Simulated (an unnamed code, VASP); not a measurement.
**Two plane-wave programs on CuI**

```
Cu I
1.0
     0.00000    3.01203    3.01203
     3.07227    0.00000    3.01203
     3.07227    3.01203    0.00000
Cu I
1 1
Direct
  0.00000 0.00000 0.00000
  0.25000 0.25000 0.25000
```

Change from the starting cell: uniaxial_x strain +2.0%.

Alike in both runs: task single point; functional r2SCAN; k mesh 8 × 8 × 8; no spin polarisation.

|  | VASP | unnamed code |
| --- | --- | --- |
| version | VASP 6.6.1 | unnamed code |
| potentials or method | VASP PAW PBE potentials, release 64 (Cu, I) | plane waves, PAW |
| plane-wave cutoff (eV) | 520 | 500 |
| occupations | gaussian, width 0.01 eV | fixed |
| valence electrons in the cell | 18 | 36 |

```csv
,VASP,unnamed code,unnamed code less VASP
gap on the k mesh at the Fermi level (eV),1.60,1.60,-0.004
pressure (GPa),-0.9,-0.9,+0.03
"traceless stress, the component that is largest in VASP (GPa)",-0.25,-0.25,-0.001
```

VASP's potentials were made for PBE, not for r2SCAN. VASP's potentials hold 18 valence electrons a cell and the unnamed code's 36, so a difference there can come from the potentials and not from the codes.

Neither program's run includes spin-orbit coupling.

Run times:

- unnamed code: 4.8 s of wall time on 4 threads of an AMD EPYC 7R43 (Zen 3), started by `dft run input.yaml --threads 4 --pin off --max-ram 4608MiB --backend cpu --events-out ev --progress --plain --runs-dir out`.

Each time is that of a single run on a host shared with other jobs, which can slow it. A run may also have computed things that aren't shown. The unnamed code was a development build.
